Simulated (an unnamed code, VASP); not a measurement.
P: VASP beside the unnamed code

```
CELL_PARAMETERS angstrom
4.51650 -3.98590 -0.00990
4.51650 3.98590 -0.00990
-0.03342 0.00000 5.42662
ATOMIC_POSITIONS crystal
P 0.85127 0.85127 0.23756
P 0.14873 0.14873 0.76244
P 0.71918 0.71918 0.58554
P 0.28082 0.28082 0.41446
P 0.50160 0.77839 0.24938
P 0.22161 0.49840 0.75062
P 0.49840 0.22161 0.75062
P 0.77839 0.50160 0.24938
```

Change from the starting cell: strain +0.000 along x and y, +0.025 along z, atoms carried along.

Alike in both runs: task single point; functional PBEsol; k mesh 6 × 6 × 6; occupations gaussian, width 0.05 eV; no spin polarisation.

```csv
,VASP,unnamed code
version,VASP 6.6.1,unnamed code
potentials or method,"VASP PAW PBE potentials, release 64 (P)","scalar-relativistic, plane waves, PAW"
plane-wave cutoff (eV),520,420
valence electrons in the cell,40,40
```

VASP gave:

* gap on the k mesh at the Fermi level (eV): 2.03
* least direct gap on the mesh (eV): 2.45
* pressure (GPa): -1.6
* traceless stress, the component that is largest in VASP (GPa): -1.78
* rms of the force components (eV/Å): 0.352

Question: Estimate the unnamed code's values.

Answer: gap on the k mesh at the Fermi level (eV): 2.04; least direct gap on the mesh (eV): 2.46; pressure (GPa): -1.4; traceless stress, the component that is largest in VASP (GPa): -1.78; rms of the force components (eV/Å): 0.319.

VASP's potentials were made for PBE, not for PBEsol. Atom by atom the forces differ by 0.044 eV/Å (rms over components). The functional is the same, so the differences come from potentials, cutoffs and numerics.

Time and hardware:

|  | VASP | unnamed code |
| --- | --- | --- |
| wall time | not given | 12 s |
| run on | 1 core | 2 threads |
| processor | Intel Xeon Platinum 8488C (Sapphire Rapids) | Arm Neoverse V1 |
| launch command | `mpirun -np 1 vasp_std > vasp.out` | `dft run input.yaml --threads 2 --pin off --max-ram 5120MiB --backend cpu --events-out ev --progress --plain --runs-dir out` |

Each run was timed once on a host shared with other jobs, which can slow it. A run may also have computed things that aren't shown. The unnamed code was a development build. These times show the scale of the cost.
